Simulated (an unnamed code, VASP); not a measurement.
# Two plane-wave programs on MgSe

```
Mg Se
1.0
     0.00000    2.76614    2.76614
     2.76614    0.00000    2.76614
     2.76614    2.76614    0.00000
Mg Se
1 1
Cartesian
  2.7661 2.7661 2.7661
  0.0000 0.0000 0.0000
```

Change from the starting cell: species swapped into the LaBi type (Fm-3m, No. 225).

Alike in both runs: functional PBE; k mesh 4 × 4 × 4; occupations gaussian, width 0.15 eV; no spin polarisation.

The unnamed code relaxed the structure, and its values are those at the end. VASP's run is a single point on that final structure, the one shown.

```csv
,VASP,unnamed code
version,VASP 6.6.1,unnamed code
potentials or method,"VASP PAW PBE potentials, release 64 (Mg, Se), cutoff 600 eV","scalar-relativistic, plane waves, PAW"
valence electrons in the cell,8,26
```

```csv
,VASP,unnamed code,unnamed code less VASP
gap on the k mesh at the Fermi level (eV),1.69,1.72,+0.024
least direct gap on the mesh (eV),2.29,2.30,+0.012
pressure (GPa),-0.5,-0.4,+0.12
```

VASP's potentials hold 8 valence electrons a cell and the unnamed code's 26, so a difference there can come from the potentials and not from the codes.

The k mesh is coarse, so the values compare programs but aren't converged.

Run times:

|  | unnamed code | VASP |
| --- | --- | --- |
| wall time | 1.9 s | not given |
| run on | 1 thread | 1 core |
| processor | AMD EPYC 9R45 (Zen 5) | Intel Xeon Platinum 8559C (Emerald Rapids) |
| launch command | `dft run input.yaml --threads 1 --pin off --max-ram 2560MiB --backend cpu --events-out ev --progress --plain --runs-dir out` | `mpirun -np 1 vasp_std > vasp.out` |

Each run was timed once on a shared host, so it is rough. The unnamed code's time covers its whole relaxation, of 5 steps. The unnamed code was a development build. These times show the scale of the cost.
